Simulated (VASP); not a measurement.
Here is a VASP 6.6.1 calculation.

INCAR

```
SYSTEM = Pb3Cl2
ALGO = Normal ; EDIFF = 1E-6
ENCUT = 520 ; GGA = PE
ISIF = 2 ; ISMEAR = 0
LASPH = .True. ; LCHARG = .False.
LREAL = .False. ; LWAVE = .False.
NBANDS = 36 ; NELM = 60
PREC = Accurate ; SIGMA = 0.1
```

Contents of KPOINTS:

```
k-points
0
Gamma
  3 3 4
  0 0 0
```

POSCAR

```
Pb3Cl2
1.0
    6.0920834066      0.0000000000      0.0000000000
   -3.0460417033      5.2758989921      0.0000000000
    0.0000000000      0.0000000000      8.3213318444
Pb Cl
3 2
Direct
    0.6695347281      0.6695347281      0.5000000000
    0.3304652719      0.0000000000      0.5000000000
    0.0000000000      0.3304652719      0.5000000000
    0.0000000000      0.0000000000      0.2352911293
    0.0000000000      0.0000000000      0.7647088707
```

Potentials or basis: VASP PAW PBE potentials, release 64 (Pb_d, Cl).

Run with:

```console
$ cat potpaw_PBE.64/Pb_d/POTCAR potpaw_PBE.64/Cl/POTCAR > POTCAR
$ mpirun -np 1 vasp_std > vasp.out
```

(1) Estimate the largest force.

(2) Estimate the pressure.

Answers

(1) 0.004 eV/Å.

(2) 0.0 GPa.

Caveat: the k points lie up to 0.40 Å⁻¹ apart; this functional lacks dispersion, which binds layers or chains, so the pressure and a relaxed spacing across them are unreliable.

The PBE single point behind this (5 atoms in its input) took 2.7 min on one MPI rank of virtual AMD Turin. The host was shared, so the time is rough.
